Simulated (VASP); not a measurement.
# Co (P6_3/mmc) in VASP: further runs

The runs below take Co through single point, with r2SCAN.

All numbers are computed with VASP 6.6.1; they aren't measurements. Logs are shortened: lines on timing, memory, paths and dates and some standing lists are left out, and cuts for length are marked.

**1. The cell of the first run**

The structure is hexagonal, space group P6_3/mmc (No. 194). Conventional cell: a = 2.507 Å, b = 2.507 Å, c = 4.069 Å, α = 90.00°, β = 90.00°, γ = 120.00°. Co (site symmetry -6m2) has 12 Co at 2.50 to 2.51 Å within 3.3 Å.

**2. Single point, r2SCAN, collinear spin, zero start**

The input, POSCAR:

```
Co
1.0
    2.5070990100      0.0000000000      0.0000000000
   -1.2535495000      2.1712114300      0.0000000000
    0.0000000000      0.0000000000      4.0686000000
Co
2
Direct
    0.3333333300      0.6666666700      0.2500000000
    0.6666666700      0.3333333300      0.7500000000
```

The input, INCAR.step1:

```
SYSTEM = Co
  PREC = Accurate
  ENCUT = 520
  ISMEAR = -1
  SIGMA = 0.1
  LREAL = .FALSE.
  LASPH = .TRUE.
  NELM = 150
  ISPIN = 2
  MAGMOM = 0 0
  NUPDOWN = 0.0
  LMAXMIX = 4
  NBANDS = 20
  GGA = PE
  ALGO = Normal
  EDIFF = 1E-4
  LWAVE = .TRUE.
  LCHARG = .FALSE.
```

The input, INCAR.step2:

```
SYSTEM = Co
  PREC = Accurate
  ENCUT = 520
  EDIFF = 1E-6
  ISMEAR = -1
  SIGMA = 0.1
  LREAL = .FALSE.
  LASPH = .TRUE.
  NELM = 150
  ALGO = Normal
  ISIF = 2
  LWAVE = .FALSE.
  LCHARG = .TRUE.
  ISPIN = 2
  MAGMOM = 0 0
  LORBIT = 11
  NUPDOWN = 0.0
  LMAXMIX = 4
  METAGGA = R2SCAN
  LMIXTAU = .TRUE.
  LELF = .TRUE.
  LVHAR = .TRUE.
  NBANDS = 20
  ISTART = 1
```

The input, KPOINTS:

```
regular mesh
0
G
  13 13 7
  0 0 0
```

Potentials or basis: VASP PAW PBE potentials, release 64 (Co).

The run is started by

```sh
> cat potpaw_PBE.64/Co/POTCAR > POTCAR
> cp INCAR.step1 INCAR
> mpirun -np 1 vasp_std > vasp.out
> cp INCAR.step2 INCAR
> mpirun -np 1 vasp_std > vasp.out
```

OUTCAR:

```text
SYSTEM = Co
   PREC = Accurate
   ENCUT = 520
   EDIFF = 1E-6
   ISMEAR = -1
   LREAL = .FALSE.
   LASPH = .TRUE.
   NELM = 150
   ISIF = 2
   ISPIN = 2
   LORBIT = 11
   NUPDOWN = 0.0
   METAGGA = R2SCAN
   ISTART = 1

 ion  position               nearest neighbor table
   1  0.333  0.667  0.250-   2 2.50   2 2.50   2 2.50   2 2.50   2 2.50   2 2.50
   2  0.667  0.333  0.750-   1 2.50   1 2.50   1 2.50   1 2.50   1 2.50   1 2.50

  LATTYP: Found a hexagonal cell.
 ALAT       =     2.5070990100
 C/A-ratio  =     1.6228318003

  Lattice vectors:

 A1 = (   2.5070990100,   0.0000000000,   0.0000000000)
 A2 = (  -1.2535495000,   2.1712114300,   0.0000000000)
 A3 = (   0.0000000000,   0.0000000000,   4.0686000000)

Analysis of symmetry for initial positions (statically):
=====================================================================
 Subroutine PRICEL returns:
 Original cell was already a primitive cell.

 Routine SETGRP: Setting up the symmetry group for a
 hexagonal supercell.

 Subroutine GETGRP returns: Found 24 space group operations
 (whereof 12 operations were pure point group operations)
 out of a pool of 24 trial point group operations.

The static configuration has the point symmetry D_3d.
 The point group associated with its full space group is D_6h.

Analysis of symmetry for dynamics (positions and initial velocities):
=====================================================================
 Subroutine PRICEL returns:
 Original cell was already a primitive cell.

 Routine SETGRP: Setting up the symmetry group for a
 hexagonal supercell.

 Subroutine GETGRP returns: Found 24 space group operations
 (whereof 12 operations were pure point group operations)
 out of a pool of 24 trial point group operations.

The dynamic configuration has the point symmetry D_3d.
 The point group associated with its full space group is D_6h.

Analysis of structural, dynamic, and magnetic symmetry:
=====================================================================
 Subroutine PRICEL returns:
 Original cell was already a primitive cell.

 Routine SETGRP: Setting up the symmetry group for a
 hexagonal supercell.

 Subroutine GETGRP returns: Found 24 space group operations
 (whereof 12 operations were pure point group operations)
 out of a pool of 24 trial point group operations.

The overall configuration has the point symmetry D_3d.
 The point group associated with its full space group is D_6h.

 Subroutine INISYM returns: Found 24 space group operations
 (whereof 12 operations are pure point group operations),
 and found     1 'primitive' translations

----------------------------------------------------------------------------------------

                                     Primitive cell

  volume of cell :      22.1472

  direct lattice vectors                    reciprocal lattice vectors
     2.507099010  0.000000000  0.000000000     0.398867375  0.230286185  0.000000000
    -1.253549500  2.171211430  0.000000000     0.000000000  0.460572373  0.000000000
     0.000000000  0.000000000  4.068600000     0.000000000  0.000000000  0.245784791

  length of vectors
     2.507099010  2.507099005  4.068600000     0.460572372  0.460572373  0.245784791

  position of ions in fractional coordinates (direct lattice)
     0.333333330  0.666666670  0.250000000
     0.666666670  0.333333330  0.750000000

  ion indices of the primitive-cell ions
   primitive index   ion index
                 1           1
                 2           2

----------------------------------------------------------------------------------------

 KPOINTS: regular mesh

Automatic generation of k-mesh.
 Grid dimensions read from file:
 generate k-points for:   13   13    7

 Generating k-lattice:

  Cartesian coordinates                     Fractional coordinates (reciprocal lattice)
     0.030682106  0.017714322  0.000000000     0.076923077  0.000000000  0.000000000
     0.000000000  0.035428644  0.000000000     0.000000000  0.076923077  0.000000000
     0.000000000  0.000000000  0.035112113     0.000000000  0.000000000  0.142857143

  Length of vectors
     0.035428644  0.035428644  0.035112113

  Shift w.r.t. Gamma in fractional coordinates (k-lattice)
     0.000000000  0.000000000  0.000000000

 Subroutine IBZKPT returns following result:
 ===========================================

 Found     84 irreducible k-points:

 Following reciprocal coordinates:
            Coordinates               Weight
  0.000000  0.000000  0.000000      1.000000
  0.076923  0.000000  0.000000      6.000000
  0.153846  0.000000  0.000000      6.000000
  0.230769  0.000000  0.000000      6.000000
  0.307692  0.000000  0.000000      6.000000
  0.384615  0.000000  0.000000      6.000000
[... 16 lines left out ...]
  0.076923  0.000000  0.142857     12.000000
  0.153846  0.000000  0.142857     12.000000
 [... further k-points ...]
   k-points           NKPTS =     84   k-points in BZ     NKDIM =     84   number of bands    NBANDS=     20
   number of dos      NEDOS =    301   number of ions     NIONS =      2
   total plane-waves  NPLWV =  12000
   dimension x,y,z NGX =    20 NGY =   20 NGZ =   30
   dimension x,y,z NGXF=    40 NGYF=   40 NGZF=   60
   ions per type =               2
   NGX,Y,Z   is equivalent  to a cutoff of  13.26, 13.26, 12.26 a.u.
   NGXF,Y,Z  is equivalent  to a cutoff of  26.52, 26.52, 24.52 a.u.
 SYSTEM =  Co
   PREC   = accura    normal or accurate (medium, high low for compatibility)
   ISTART =      1    job   : 0-new  1-cont  2-samecut
   ICHARG =      0    charge: 1-file 2-atom 10-const
   ISPIN  =      2    spin polarized calculation?
   LNONCOLLINEAR =      F non collinear calculations
   LSORBIT =      F    spin-orbit coupling
   LASPH  =      T    aspherical Exc in radial PAW
   ENCUT  =  520.0 eV  38.22 Ry    6.18 a.u.   4.66  4.66  7.56*2*pi/ulx,y,z
   NELM   =    150;   NELMIN=  2; NELMDL=  0     # of ELM steps
   EDIFF  = 0.1E-05   stopping-criterion for ELM
   LREAL  =      F    real-space projection
   EDIFFG = 0.1E-04   stopping-criterion for IOM
   NSW    =      0    number of steps for IOM
   IBRION =     -1    ionic relax: 0-MD 1-quasi-New 2-CG
   NFREE  =      0    steps in history (QN), initial steepest desc. (CG)
   ISIF   =      2    stress and relaxation
   ISYM   =      2    0-nonsym 1-usesym 2-fastsym
   POTIM  = 0.5000    time-step for ionic-motion
   TEBEG  =    0.0;   TEEND  =   0.0 temperature during run
   PSTRESS=    0.0 pullay stress
   NELECT =      18.0000    total number of electrons
   NUPDOWN=       0.0000    fix difference up-down
   EMIN   =  10.00;   EMAX   =-10.00  energy-range for DOS
   EFERMI =   0.00;   METHOD = LEGACY
   ISMEAR =    -1;   SIGMA  =   0.10  broadening in eV -4-tet -1-fermi 0-gaus
   EFERMI_NEDOS =   21; number of points for ismear=-14 and -15
   IALGO  =     38    algorithm
   IMIX   =      4    mixing-type and parameters
     AMIX     =   0.40;   BMIX     =  1.00
     AMIX_MAG =   1.60;   BMIX_MAG =  1.00
  volume/ion in A,a.u.               =      11.07        74.73
  Fermi-wavevector in a.u.,A,eV,Ry     =   1.527775  2.887077 31.757320  2.334097
  Thomas-Fermi vector in A             =   2.635625
   LORBIT       =     11    0 simple, 1 ext, 2 COOP (PROOUT), +10 PAW based schemes
   METAGGA = R2SCAN    functional components
   LHFCALC =     F    Hartree Fock is set to
   AEXX    =    0.0000 exact exchange contribution
   IVDW    =     0    specifies the selected vdW correction
   LEPSILON=     F    determine dielectric tensor
   LRPA    =     F    only Hartree local field effects (RPA)
 spin polarized calculation
  energy-cutoff  :      520.00
  volume of cell :       22.15
 maximum number of plane-waves:       608
 NGX is ok and might be reduce to    20

 number of electron      18.0000002 magnetization      -0.0000000

 number of electron      18.0000002 magnetization       0.0000000

 Free energy of the ion-electron system (eV)
  ---------------------------------------------------
  ext. energy  EPLUGINS =         0.00000000
  ---------------------------------------------------
  free energy    TOTEN  =       -25.32636974 eV

  energy without entropy =      -25.13379971  energy(sigma->0) =      -25.23008473

 E-fermi :   9.6593     XC(G=0): -14.4657

 val. band max:        9.6567659123   @ k =   0.3846   0.0000   0.1429
 cond. band min:       9.6597317826   @ k =   0.2308   0.1538   0.1429
 fundamental gap:      0.0029658703
 Fermi energy:         9.6592724483

 spin component 1

 k-point     1 :       0.0000    0.0000    0.0000
  band No.  band energies     occupation
      1       0.5791      1.00000
      2       5.0250      1.00000
      3       7.8868      1.00000
      4       7.9306      1.00000
      5       7.9307      1.00000
      6       8.2563      1.00000
[... 12 lines left out ...]
     19      36.5511      0.00000
     20      36.5512      0.00000
[... 507 lines left out ...]
 k-point    24 :       0.1538    0.0000    0.1429
  band No.  band energies     occupation
      1       1.6160      1.00000
      2       5.4507      1.00000
      3       7.3589      1.00000
      4       7.4355      1.00000
      5       7.9493      1.00000
      6       8.1778      1.00000
[... 12 lines left out ...]
     19      37.4846      0.00000
     20      38.4184      0.00000

 [... further k-points ...]

 spin component 2

 k-point     1 :       0.0000    0.0000    0.0000
  band No.  band energies     occupation
      1       0.5791      1.00000
      2       5.0250      1.00000
      3       7.8868      1.00000
      4       7.9306      1.00000
      5       7.9307      1.00000
      6       8.2563      1.00000
[... 12 lines left out ...]
     19      36.5511      0.00000
     20      36.5512      0.00000
[... 507 lines left out ...]
 k-point    24 :       0.1538    0.0000    0.1429
  band No.  band energies     occupation
      1       1.6160      1.00000
      2       5.4507      1.00000
      3       7.3589      1.00000
      4       7.4355      1.00000
      5       7.9493      1.00000
      6       8.1778      1.00000
[... 12 lines left out ...]
     19      37.4846      0.00000
     20      38.4184      0.00000

 [... further k-points ...]
[... 5 lines left out ...]
  --------------------------------------------------------------------------------------
  -------------------------------------------------------------------------------------
  Total       -3.0138200     -3.0138200     -3.2671558     -0.0000000      0.0000000      0.0000000
  in kB     -218.0265070   -218.0265065   -236.3533899     -0.0000005      0.0000000      0.0000000
  external PRESSURE =    -224.1354678 kB  Pullay stress =       0.0000000 kB

 VOLUME and BASIS-vectors are now :
 -----------------------------------------------------------------------------
  energy-cutoff  :      520.00
  volume of cell :       22.15
      direct lattice vectors                 reciprocal lattice vectors
     2.507099010  0.000000000  0.000000000     0.398867375  0.230286185  0.000000000
    -1.253549500  2.171211430  0.000000000     0.000000000  0.460572373  0.000000000
     0.000000000  0.000000000  4.068600000     0.000000000  0.000000000  0.245784791

 POSITION                                       TOTAL-FORCE (eV/Angst)
 -----------------------------------------------------------------------------------
     -0.00000      1.44747      1.01715        -0.000000     -0.000000      0.000000
      1.25355      0.72374      3.05145         0.000000      0.000000      0.000000
 -----------------------------------------------------------------------------------
    total drift:                                0.000000     -0.000000     -0.000000

  FREE ENERGIE OF THE ION-ELECTRON SYSTEM (eV)
  ---------------------------------------------------
  free  energy   TOTEN  =       -25.3263697425 eV

  energy  without entropy=      -25.1337997110  energy(sigma->0) =      -25.23008473

 total charge

# of ion       s       p       d       tot
------------------------------------------
    1        0.493   0.519   7.267   8.279
    2        0.493   0.519   7.267   8.279
--------------------------------------------------
tot          0.986   1.038  14.534  16.559

 magnetization (x)

# of ion       s       p       d       tot
------------------------------------------
    1        0.000  -0.000   0.000   0.000
    2        0.000  -0.000   0.000   0.000
--------------------------------------------------
tot          0.000  -0.000   0.000   0.000
```

Wall time 3.4 min (1 thread of AMD EPYC 7R13 (Zen 3), shared host); peak memory 0.15 GiB.

Results:

* Free energy: -25.3264 eV
* Pressure: -22.4 GPa
* Net moment: 0.00 μB per cell
* Valence electrons inside the program's atomic spheres: Co 8.28

Stress tensor (GPa, compression positive):
```
-21.80   0.00   0.00
  0.00 -21.80   0.00
  0.00   0.00 -23.64
```

Caveat: the cell stands under tension; the PAW data sets were made with another functional, which shifts forces and pressure a little; the total moment is fixed, so each spin has its own Fermi level.

**3. Single point, r2SCAN, collinear spin, ferromagnetic start**

POSCAR is that of step 2.

The input, INCAR.step1:

```
SYSTEM = Co
PREC = Accurate
ENCUT = 520
ISMEAR = -1
SIGMA = 0.1
LREAL = .False.
LASPH = .True.
NELM = 150
ISPIN = 2
MAGMOM = 3 3
LMAXMIX = 4
NBANDS = 20
GGA = PE
ALGO = Normal
EDIFF = 1E-4
LWAVE = .True.
LCHARG = .False.
```

The input, INCAR.step2:

```
SYSTEM = Co
PREC = Accurate
ENCUT = 520
EDIFF = 1E-6
ISMEAR = -1
SIGMA = 0.1
LREAL = .False.
LASPH = .True.
NELM = 150
ALGO = Normal
ISIF = 2
LWAVE = .False.
LCHARG = .False.
ISPIN = 2
MAGMOM = 3 3
LORBIT = 11
LMAXMIX = 4
METAGGA = R2SCAN
LMIXTAU = .True.
NBANDS = 20
ISTART = 1
```

The input, KPOINTS:

```
regular mesh
0
Gamma
  13 13 7
  0 0 0
```

Potentials or basis: VASP PAW PBE potentials, release 64 (Co).

The run is started by

```sh
> cat potpaw_PBE.64/Co/POTCAR > POTCAR
> cp INCAR.step1 INCAR
> mpirun -np 1 vasp_std > vasp.out
> cp INCAR.step2 INCAR
> mpirun -np 1 vasp_std > vasp.out
```

Wall time 3.8 min (1 thread of AMD EPYC 7R13 (Zen 3), shared host); peak memory 0.16 GiB.

It converged, with:

| Property | Result |
| --- | --- |
| Free energy | -26.4125 eV |
| Pressure | -8.2 GPa |
| Net moment | 3.56 μB per cell |
| Site moments | Co +1.85 μB |
| Valence electrons inside the program's atomic spheres | Co 8.25 |

Stress tensor (GPa, compression positive):
```
-8.45  0.00  0.00
 0.00 -8.45  0.00
 0.00  0.00 -7.80
```

Levels at points of the mesh, in eV from the Fermi level:
Spin up:
| k point | band 9 | band 10 | band 11 | band 12 | band 13 | band 14 |
| --- | --- | --- | --- | --- | --- | --- |
| (0.00, 0.00, 0.00) | -2.75 | -1.71 | -1.71 | -0.27 | 5.92 | 22.53 |
Spin down:
| k point | band 4 | band 5 | band 6 | band 7 | band 8 | band 9 | band 10 | band 11 |
| --- | --- | --- | --- | --- | --- | --- | --- | --- |
| (0.00, 0.00, 0.00) | -0.84 | -0.84 | -0.81 | -0.46 | -0.46 | 0.03 | 0.03 | 1.26 |

Caveat: the cell stands under tension; the PAW data sets were made with another functional, which shifts forces and pressure a little.
